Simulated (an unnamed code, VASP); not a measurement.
Two plane-wave programs on Sn3S7

Contents of INCAR:

```
ALGO     = Normal         # electronic algorithm
DIPOL    = 0.5 0.5 0.500
EDIFF    = 1E-6           # SCF threshold, eV
ENCUT    = 400            # plane-wave cutoff, eV
GGA      = PS             # functional
GGA_COMPAT= False        
IDIPOL   = 3            
ISIF     = 2              # what is computed and relaxed
ISMEAR   = 0              # smearing method
LASPH    = True           # aspherical terms in the spheres
LCHARG   = False          # write CHGCAR
LDIPOL   = True         
LREAL    = False          # projectors in reciprocal space
LWAVE    = False          # write WAVECAR
NBANDS   = 100            # bands
NELM     = 120            # most SCF steps
NELMDL   = -8           
PREC     = Accurate       # precision mode
SIGMA    = 0.05           # smearing width, eV
```

File KPOINTS:

```
k-points
0
Gamma
  5 4 1
```

File POSCAR:

```
Sn3S7
1.0
    6.3242618826      0.0000000000      0.0000000000
   -3.1621309413      6.3279951167      0.0000000000
    0.0000000000      0.0000000000     26.3858005475
S Sn
14 6
Direct
    0.4448316815      0.2229966962      0.2842437919
    0.0135508003      0.6937682673      0.3182634678
    0.9032141632      0.1397616598      0.3504925819
    0.4719332821      0.6105332308      0.3845122579
    0.3615966450      0.0565266233      0.4167413720
    0.9303157639      0.5272981944      0.4507610479
    0.8199791268      0.9732915869      0.4829901620
    0.3886982456      0.4440631579      0.5170098380
    0.2783616085      0.8900565504      0.5492389521
    0.8470807274      0.3608281215      0.5832586280
    0.7367440903      0.8068215139      0.6154877421
    0.3054632092      0.2775930850      0.6495074181
    0.1951265721      0.7235864775      0.6817365322
    0.7638456909      0.1943580485      0.7157562081
    0.4583824818      0.9167649635      0.3343780249
    0.9167649635      0.8335299271      0.4006268149
    0.3751474453      0.7502948906      0.4668756050
    0.8335299271      0.6670598542      0.5331243950
    0.2919124088      0.5838248177      0.5993731851
    0.7502948906      0.5005897812      0.6656219751
```

Input for the unnamed code:

```yaml
crystal:
  lattice:
    - [6.3242618826, 0.0, 0.0]
    - [-3.1621309413, 6.3279951167, 0.0]
    - [0.0, 0.0, 26.3858005475]
  atoms:
    - { symbol: S, position: [0.4448316815, 0.2229966962, 0.2842437919] }
    - { symbol: S, position: [0.0135508003, 0.6937682673, 0.3182634678] }
    - { symbol: Sn, position: [0.4583824818, 0.9167649635, 0.3343780249] }
    - { symbol: S, position: [0.9032141632, 0.1397616598, 0.3504925819] }
    - { symbol: S, position: [0.4719332821, 0.6105332308, 0.3845122579] }
    - { symbol: Sn, position: [0.9167649635, 0.8335299271, 0.4006268149] }
    - { symbol: S, position: [0.361596645, 0.0565266233, 0.416741372] }
    - { symbol: S, position: [0.9303157639, 0.5272981944, 0.4507610479] }
    - { symbol: Sn, position: [0.3751474453, 0.7502948906, 0.466875605] }
    - { symbol: S, position: [0.8199791268, 0.9732915869, 0.482990162] }
    - { symbol: S, position: [0.3886982456, 0.4440631579, 0.517009838] }
    - { symbol: Sn, position: [0.8335299271, 0.6670598542, 0.533124395] }
    - { symbol: S, position: [0.2783616085, 0.8900565504, 0.5492389521] }
    - { symbol: S, position: [0.8470807274, 0.3608281215, 0.583258628] }
    - { symbol: Sn, position: [0.2919124088, 0.5838248177, 0.5993731851] }
    - { symbol: S, position: [0.7367440903, 0.8068215139, 0.6154877421] }
    - { symbol: S, position: [0.3054632092, 0.277593085, 0.6495074181] }
    - { symbol: Sn, position: [0.7502948906, 0.5005897812, 0.6656219751] }
    - { symbol: S, position: [0.1951265721, 0.7235864775, 0.6817365322] }
    - { symbol: S, position: [0.7638456909, 0.1943580485, 0.7157562081] }
basis:
  ecutwfc: 420
kpoints:
  mp_grid: { grid: [5, 4, 1] }
hamiltonian:
  xc: pbesol
scf:
  occupations: { method: gaussian, width: 0.05 }
output:
  forces: true
  stress: true
  eigenvalues: true
  write_density: true
  write_potential: true
  elf: true
  volumetric_format: npy
efield:
  axis: 3
  dipole_correction: true
  ramp_width: 0.04
```

Alike in both runs: task single point; functional PBEsol; k mesh 5 × 4 × 1; occupations gaussian, width 0.05 eV; no spin polarisation.

|  | VASP | unnamed code |
| --- | --- | --- |
| version | VASP 6.6.1 | unnamed code |
| potentials or method | VASP PAW PBE potentials, release 64 (S, Sn_d) | scalar-relativistic, plane waves, PAW |
| plane-wave cutoff (eV) | 400 | 420 |
| valence electrons in the cell | 168 | 168 |

```csv
,VASP,unnamed code,unnamed code less VASP
gap on the k mesh at the Fermi level (eV),none,none,-
rms of the force components (eV/Å),0.412,0.412,-0.0006
```

VASP's potentials were made for PBE, not for PBEsol. A gap of «none» marks a metal or a gap that the smearing closes. The unnamed code's warnings: xc potential rough in thin density.

Cost of the runs:

- unnamed code: 131 s of wall time on 2 threads of an Arm Neoverse V2, started by `dft run input.yaml --threads 2 --pin off --max-ram 5120MiB --backend cpu --events-out ev --progress --plain --runs-dir out`.

Each run was timed once on a host shared with other jobs, which can slow it. A run may also have computed things that aren't shown. The unnamed code was a development build. These times show the scale of the cost.
